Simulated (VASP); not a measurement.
# Si2Ge (an interface model) in VASP: further runs

Si2Ge (an interface model) is run at these levels: PBEsol; tasks: single point.

All numbers are computed with VASP 6.6.1; they aren't measurements. Logs are shortened: lines on timing, memory, paths and dates and some standing lists are left out, and cuts for length are marked.

## 1. The cell of the first run

The cell holds layers of an interface, 12 atoms: a = 4.013 Å, b = 4.013 Å, c = 16.047 Å, α = 90.00°, β = 90.00°, γ = 90.00°.

## 2. Single point, PBEsol

File INCAR:

```
SYSTEM = Si2Ge
PREC = Accurate ; ENCUT = 410
EDIFF = 1E-6 ; ISMEAR = -1
SIGMA = 0.05 ; LREAL = .FALSE.
LASPH = .TRUE. ; NELM = 120
ALGO = Normal ; ISIF = 2
LWAVE = .FALSE. ; LCHARG = .TRUE.
GGA = PS ; LELF = .TRUE.
LVHAR = .TRUE. ; NBANDS = 56
GGA_COMPAT = .FALSE.
```

File KPOINTS:

```
Automatic mesh
0
G
  6 6 1
  0 0 0
```

File POSCAR:

```
Si2Ge
1.0
    2.8377960000      2.8377960000      0.0000000000
   -2.8377960000      2.8377960000      0.0000000000
    0.0000000000      0.0000000000     16.0465191265
Si Ge
8 4
Direct
    0.0000000000      0.0000000000      0.9994620000
    0.0000000000      0.0000000000      0.3233620000
    0.5000000000      0.0000000000      0.0803250000
    0.5000000000      0.0000000000      0.4043320000
    0.0000000000      0.5000000000      0.2424410000
    0.0000000000      0.5000000000      0.5664000000
    0.5000000000      0.5000000000      0.1614890000
    0.5000000000      0.5000000000      0.4854780000
    0.0000000000      0.0000000000      0.6507300000
    0.5000000000      0.0000000000      0.7389680000
    0.0000000000      0.5000000000      0.9151110000
    0.5000000000      0.5000000000      0.8268340000
```

Potentials or basis: VASP PAW PBE potentials, release 64 (Si, Ge_d).

Started as:

```console
> cat potpaw_PBE.64/Si/POTCAR potpaw_PBE.64/Ge_d/POTCAR > POTCAR
> mpirun -np 1 vasp_std > vasp.out
```

OUTCAR:

```text
SYSTEM = Si2Ge
   PREC = Accurate
   ENCUT = 410
   EDIFF = 1E-6
   ISMEAR = -1
   LREAL = .FALSE.
   LASPH = .TRUE.
   NELM = 120
   ISIF = 2
   GGA = PS

 ion  position               nearest neighbor table
   1  0.000  0.000  0.999-   3 2.39   3 2.39  11 2.42  11 2.42
   2  0.000  0.000  0.323-   5 2.39   5 2.39   4 2.39   4 2.39
   3  0.500  0.000  0.080-   1 2.39   1 2.39   7 2.39   7 2.39
   4  0.500  0.000  0.404-   2 2.39   2 2.39   8 2.39   8 2.39
   5  0.000  0.500  0.242-   2 2.39   2 2.39   7 2.39   7 2.39
   6  0.000  0.500  0.566-   8 2.39   8 2.39   9 2.42   9 2.42
   7  0.500  0.500  0.161-   5 2.39   5 2.39   3 2.39   3 2.39
   8  0.500  0.500  0.485-   6 2.39   6 2.39   4 2.39   4 2.39
   9  0.000  0.000  0.651-   6 2.42   6 2.42  10 2.46  10 2.46
  10  0.500  0.000  0.739-  12 2.45  12 2.45   9 2.46   9 2.46
  11  0.000  0.500  0.915-   1 2.42   1 2.42  12 2.46  12 2.46
  12  0.500  0.500  0.827-  10 2.45  10 2.45  11 2.46  11 2.46

  LATTYP: Found a simple tetragonal cell.
 ALAT       =     4.0132495904
 C/A-ratio  =     3.9983855389

  Lattice vectors:

 A1 = (   2.8377960000,   2.8377960000,   0.0000000000)
 A2 = (  -2.8377960000,   2.8377960000,   0.0000000000)
 A3 = (   0.0000000000,   0.0000000000,  16.0465191265)

Analysis of symmetry for initial positions (statically):
=====================================================================
 Subroutine PRICEL returns:
 Original cell was already a primitive cell.

 Routine SETGRP: Setting up the symmetry group for a
 simple tetragonal supercell.

 Subroutine GETGRP returns: Found  4 space group operations
 (whereof  4 operations were pure point group operations)
 out of a pool of 16 trial point group operations.

The static configuration has the point symmetry C_2v.

Analysis of symmetry for dynamics (positions and initial velocities):
=====================================================================
 Subroutine PRICEL returns:
 Original cell was already a primitive cell.

 Routine SETGRP: Setting up the symmetry group for a
 simple tetragonal supercell.

 Subroutine GETGRP returns: Found  4 space group operations
 (whereof  4 operations were pure point group operations)
 out of a pool of 16 trial point group operations.

The dynamic configuration has the point symmetry C_2v.

 Subroutine INISYM returns: Found  4 space group operations
 (whereof  4 operations are pure point group operations),
 and found     1 'primitive' translations

----------------------------------------------------------------------------------------

                                     Primitive cell

  volume of cell :     258.4480

  direct lattice vectors                    reciprocal lattice vectors
     2.837796000  2.837796000  0.000000000     0.176193074  0.176193074  0.000000000
    -2.837796000  2.837796000  0.000000000    -0.176193074  0.176193074  0.000000000
     0.000000000  0.000000000 16.046519127     0.000000000  0.000000000  0.062318811

  length of vectors
     4.013249590  4.013249590 16.046519127     0.249174635  0.249174635  0.062318811

  position of ions in fractional coordinates (direct lattice)
     0.000000000  0.000000000  0.999462000
     0.000000000  0.000000000  0.323362000
     0.500000000  0.000000000  0.080325000
     0.500000000  0.000000000  0.404332000
     0.000000000  0.500000000  0.242441000
     0.000000000  0.500000000  0.566400000
     0.500000000  0.500000000  0.161489000
     0.500000000  0.500000000  0.485478000
     0.000000000  0.000000000  0.650730000
     0.500000000  0.000000000  0.738968000
     0.000000000  0.500000000  0.915111000
     0.500000000  0.500000000  0.826834000

  ion indices of the primitive-cell ions
   primitive index   ion index
                 1           1
                 2           2
                 3           3
                 4           4
                 5           5
                 6           6
                 7           7
                 8           8
                 9           9
                10          10
                11          11
                12          12

----------------------------------------------------------------------------------------

 KPOINTS: Automatic mesh

Automatic generation of k-mesh.
 Grid dimensions read from file:
 generate k-points for:    6    6    1

 Generating k-lattice:

  Cartesian coordinates                     Fractional coordinates (reciprocal lattice)
     0.029365512  0.029365512  0.000000000     0.166666667  0.000000000  0.000000000
    -0.029365512  0.029365512  0.000000000     0.000000000  0.166666667  0.000000000
     0.000000000  0.000000000  0.062318811     0.000000000  0.000000000  1.000000000

  Length of vectors
     0.041529106  0.041529106  0.062318811

  Shift w.r.t. Gamma in fractional coordinates (k-lattice)
     0.000000000  0.000000000  0.000000000

 Subroutine IBZKPT returns following result:
 ===========================================

 Found     16 irreducible k-points:

 Following reciprocal coordinates:
            Coordinates               Weight
  0.000000  0.000000  0.000000      1.000000
  0.166667  0.000000  0.000000      2.000000
  0.000000  0.166667  0.000000      2.000000
  0.333333  0.000000  0.000000      2.000000
  0.000000  0.333333  0.000000      2.000000
  0.500000  0.000000  0.000000      1.000000
[... 8 lines left out ...]
 -0.333333  0.500000  0.000000      2.000000
  0.500000  0.500000  0.000000      1.000000
   k-points           NKPTS =     16   k-points in BZ     NKDIM =     16   number of bands    NBANDS=     56
   number of dos      NEDOS =    301   number of ions     NIONS =     12
   total plane-waves  NPLWV =  84672
   dimension x,y,z NGX =    28 NGY =   28 NGZ =  108
   dimension x,y,z NGXF=    56 NGYF=   56 NGZF=  216
   ions per type =               8   4
   NGX,Y,Z   is equivalent  to a cutoff of  11.60, 11.60, 11.19 a.u.
   NGXF,Y,Z  is equivalent  to a cutoff of  23.20, 23.20, 22.38 a.u.
 SYSTEM =  Si2Ge
   PREC   = accura    normal or accurate (medium, high low for compatibility)
   ISTART =      0    job   : 0-new  1-cont  2-samecut
   ICHARG =      2    charge: 1-file 2-atom 10-const
   ISPIN  =      1    spin polarized calculation?
   LNONCOLLINEAR =      F non collinear calculations
   LSORBIT =      F    spin-orbit coupling
   LASPH  =      T    aspherical Exc in radial PAW
   ENCUT  =  410.0 eV  30.13 Ry    5.49 a.u.   6.63  6.63 26.49*2*pi/ulx,y,z
   NELM   =    120;   NELMIN=  2; NELMDL= -5     # of ELM steps
   EDIFF  = 0.1E-05   stopping-criterion for ELM
   LREAL  =      F    real-space projection
   EDIFFG = 0.1E-04   stopping-criterion for IOM
   NSW    =      0    number of steps for IOM
   IBRION =     -1    ionic relax: 0-MD 1-quasi-New 2-CG
   NFREE  =      0    steps in history (QN), initial steepest desc. (CG)
   ISIF   =      2    stress and relaxation
   ISYM   =      2    0-nonsym 1-usesym 2-fastsym
   POTIM  = 0.5000    time-step for ionic-motion
   TEBEG  =    0.0;   TEEND  =   0.0 temperature during run
   PSTRESS=    0.0 pullay stress
   NELECT =      88.0000    total number of electrons
   NUPDOWN=      -1.0000    fix difference up-down
   EMIN   =  10.00;   EMAX   =-10.00  energy-range for DOS
   EFERMI =   0.00;   METHOD = LEGACY
   ISMEAR =    -1;   SIGMA  =   0.05  broadening in eV -4-tet -1-fermi 0-gaus
   EFERMI_NEDOS =   21; number of points for ismear=-14 and -15
   IALGO  =     38    algorithm
   IMIX   =      4    mixing-type and parameters
     AMIX     =   0.40;   BMIX     =  1.00
     AMIX_MAG =   1.60;   BMIX_MAG =  1.00
  volume/ion in A,a.u.               =      21.54       145.34
  Fermi-wavevector in a.u.,A,eV,Ry     =   1.143171  2.160281 17.780647  1.306841
  Thomas-Fermi vector in A             =   2.279867
   LORBIT       =      0    0 simple, 1 ext, 2 COOP (PROOUT), +10 PAW based schemes
   GGA     = PS    functional components
   LHFCALC =     F    Hartree Fock is set to
   AEXX    =    0.0000 exact exchange contribution
   IVDW    =     0    specifies the selected vdW correction
   LEPSILON=     F    determine dielectric tensor
   LRPA    =     F    only Hartree local field effects (RPA)
 non-spin polarized calculation
  energy-cutoff  :      410.00
  volume of cell :      258.45
 maximum number of plane-waves:      4918
 NGX is ok and might be reduce to    28
   NGX = 13   NGY = 13   NGZ = 53

 number of electron      87.9999849 magnetization

 Free energy of the ion-electron system (eV)
  ---------------------------------------------------
  ext. energy  EPLUGINS =         0.00000000
  ---------------------------------------------------
  free energy    TOTEN  =       -65.35764336 eV

  energy without entropy =      -65.35219459  energy(sigma->0) =      -65.35491897

 E-fermi :   5.2323     XC(G=0):  -9.6446

 val. band max:        5.2272582810   @ k =   0.0000   0.0000   0.0000
 cond. band min:       5.3996021180   @ k =   0.0000   0.0000   0.0000
 fundamental gap:      0.1723438370
 Fermi energy:         5.2322847519

 k-point     1 :       0.0000    0.0000    0.0000
  band No.  band energies     occupation
      1     -19.2800      2.00000
      2     -19.2718      2.00000
      3     -19.2528      2.00000
      4     -19.2422      2.00000
      5     -19.2243      2.00000
      6     -19.1923      2.00000
[... 48 lines left out ...]
     55       7.7427      0.00000
     56       7.7462      0.00000

 k-point     2 :       0.1667    0.0000    0.0000
  band No.  band energies     occupation
      1     -19.2821      2.00000
      2     -19.2818      2.00000
      3     -19.2546      2.00000
      4     -19.2355      2.00000
      5     -19.2152      2.00000
      6     -19.1919      2.00000
[... 819 lines left out ...]
  band No.  band energies     occupation
      1     -19.2914      2.00000
      2     -19.2911      2.00000
      3     -19.2483      2.00000
      4     -19.2476      2.00000
      5     -19.1679      2.00000
      6     -19.1675      2.00000
[... 48 lines left out ...]
     55       8.4197      0.00000
     56       8.4198      0.00000

------------------------ aborting loop because EDIFF is reached ----------------------------------------

  FORCE on cell =-STRESS in cart. coord.  units (eV):
  Direction    XX          YY          ZZ          XY          YZ          ZX
  --------------------------------------------------------------------------------------
  -------------------------------------------------------------------------------------
  Total       -6.4833191     -6.4833191     -0.2003144     -0.0060700      0.0000000      0.0000000
  in kB      -40.1915546    -40.1915546     -1.2417943     -0.0376292      0.0000000      0.0000000
  external PRESSURE =     -27.2083012 kB  Pullay stress =       0.0000000 kB

 VOLUME and BASIS-vectors are now :
 -----------------------------------------------------------------------------
  energy-cutoff  :      410.00
  volume of cell :      258.45
      direct lattice vectors                 reciprocal lattice vectors
     2.837796000  2.837796000  0.000000000     0.176193074  0.176193074  0.000000000
    -2.837796000  2.837796000  0.000000000    -0.176193074  0.176193074  0.000000000
     0.000000000  0.000000000 16.046519127     0.000000000  0.000000000  0.062318811

 POSITION                                       TOTAL-FORCE (eV/Angst)
 -----------------------------------------------------------------------------------
      0.00000      0.00000     16.03789        -0.000000     -0.000000     -0.011531
      0.00000      0.00000      5.18883        -0.000000     -0.000000     -0.001267
      1.41890      1.41890      1.28894        -0.000000     -0.000000      0.003921
      1.41890      1.41890      6.48812        -0.000000     -0.000000     -0.000302
     -1.41890      1.41890      3.89033        -0.000000     -0.000000      0.002023
     -1.41890      1.41890      9.08875        -0.000000     -0.000000      0.002064
      0.00000      2.83780      2.59134        -0.000000     -0.000000     -0.003604
      0.00000      2.83780      7.79023        -0.000000     -0.000000      0.002546
      0.00000      0.00000     10.44195        -0.000000      0.000000      0.002427
      1.41890      1.41890     11.85786        -0.000000      0.000000      0.002787
     -1.41890      1.41890     14.68435        -0.000000     -0.000000     -0.003036
      0.00000      2.83780     13.26781         0.000000      0.000000      0.003973
 -----------------------------------------------------------------------------------
    total drift:                               -0.000000      0.000000      0.005798

  FREE ENERGIE OF THE ION-ELECTRON SYSTEM (eV)
  ---------------------------------------------------
  free  energy   TOTEN  =       -65.3576433605 eV

  energy  without entropy=      -65.3521945854  energy(sigma->0) =      -65.35491897
```

Wall time 5.3 min (1 thread of Intel Xeon 8259CL, shared host); peak memory 0.33 GiB.

What came out:

| Quantity | Value |
| --- | --- |
| Free energy | -65.3576 eV |
| Pressure | -2.7 GPa |
| Largest force | 0.012 eV/Å |
| Band gap on the k mesh | zero (filled and empty bands touch) |

Forces on the atoms (eV/Å):
```
Si   0.000  0.000 -0.012
Si   0.000  0.000 -0.001
Si   0.000  0.000  0.004
Si   0.000  0.000  0.000
Si   0.000  0.000  0.002
Si   0.000  0.000  0.002
Si   0.000  0.000 -0.004
Si   0.000  0.000  0.003
Ge   0.000  0.000  0.002
Ge   0.000  0.000  0.003
Ge   0.000  0.000 -0.003
Ge   0.000  0.000  0.004
```

Stress tensor (GPa, compression positive):
```
-4.02  0.00  0.00
 0.00 -4.02  0.00
 0.00  0.00 -0.12
```

Caveat: the k points lie up to 0.39 Å⁻¹ apart; the PAW data sets were made with another functional, which shifts forces and pressure a little.

## 3. Single point, PBEsol

This run uses another cell than the first one, of 21.71 Å³/atom.

File INCAR:

```
SYSTEM = Si2Ge
PREC     = Accurate       ! precision mode
ENCUT    = 410            ! plane-wave cutoff, eV
EDIFF    = 1E-6           ! SCF threshold, eV
ISMEAR   = -1             ! smearing method
SIGMA    = 0.05           ! smearing width, eV
LREAL    = .FALSE.        ! projectors in reciprocal space
LASPH    = .TRUE.         ! aspherical terms in the spheres
NELM     = 120            ! most SCF steps
ALGO     = Normal         ! electronic algorithm
ISIF     = 2              ! what is computed and relaxed
LWAVE    = .FALSE.        ! write WAVECAR
LCHARG   = .FALSE.        ! write CHGCAR
GGA      = PS             ! functional
NBANDS   = 56             ! bands
GGA_COMPAT= .FALSE.
```

KPOINTS is that of step 2.

File POSCAR:

```
Si2Ge
1.0
    2.8377960000      2.8377960000      0.0000000000
   -2.8377960000      2.8377960000      0.0000000000
    0.0000000000      0.0000000000     16.1769670000
Si Ge
8 4
Direct
    0.0000000000      0.0000000000      0.0000000000
    0.0000000000      0.0000000000      0.3245780000
    0.5000000000      0.0000000000      0.0811440000
    0.5000000000      0.0000000000      0.4057220000
    0.0000000000      0.5000000000      0.2434330000
    0.0000000000      0.5000000000      0.5680110000
    0.5000000000      0.5000000000      0.1622890000
    0.5000000000      0.5000000000      0.4868670000
    0.0000000000      0.0000000000      0.6491560000
    0.5000000000      0.0000000000      0.7368670000
    0.0000000000      0.5000000000      0.9122890000
    0.5000000000      0.5000000000      0.8245780000
```

Potentials or basis: VASP PAW PBE potentials, release 64 (Si, Ge_d).

Started as:

```console
> cat potpaw_PBE.64/Si/POTCAR potpaw_PBE.64/Ge_d/POTCAR > POTCAR
> mpirun -np 1 vasp_std > vasp.out
```

Wall time 5.2 min (1 thread of Intel Xeon 8259CL, shared host); peak memory 0.34 GiB.

Results (log left out):

- Free energy: -65.3319 eV
- Pressure: -3.2 GPa
- Largest force: 0.386 eV/Å
- Band gap on the k mesh: 0.01 eV

Forces in eV/Å, atoms in the order of the input:
```
Si   0.000  0.000 -0.316
Si   0.000  0.000 -0.003
Si   0.000  0.000 -0.065
Si   0.000  0.000 -0.016
Si   0.000  0.000  0.013
Si   0.000  0.000 -0.360
Si   0.000  0.000  0.017
Si   0.000  0.000 -0.007
Ge   0.000  0.000  0.273
Ge   0.000  0.000  0.072
Ge   0.000  0.000  0.386
Ge   0.000  0.000  0.006
```

Stress tensor (GPa, compression positive):
```
-4.36 -0.01  0.00
-0.01 -4.36  0.00
 0.00  0.00 -1.00
```

Levels at points of the mesh, in eV from the valence-band top:
```tsv
k point	band 42	band 43	band 44	band 45	band 46	band 47
(0.00, 0.00, 0.00)	-0.19	-0.18	0.00	0.01	0.09	0.38
(0.50, 0.00, 0.00)	-1.74	-1.35	-1.23	1.15	1.19	1.27
(0.00, 0.50, 0.00)	-1.79	-1.30	-1.23	1.15	1.16	1.27
(0.50, 0.50, 0.00)	-2.83	-2.83	-2.82	0.68	0.70	0.70
```

Caveat: the smearing spreads over this small gap; the PAW data sets were made with another functional, which shifts forces and pressure a little.

The gap in the log of VASP goes by the Fermi energy; the results here count the filled bands.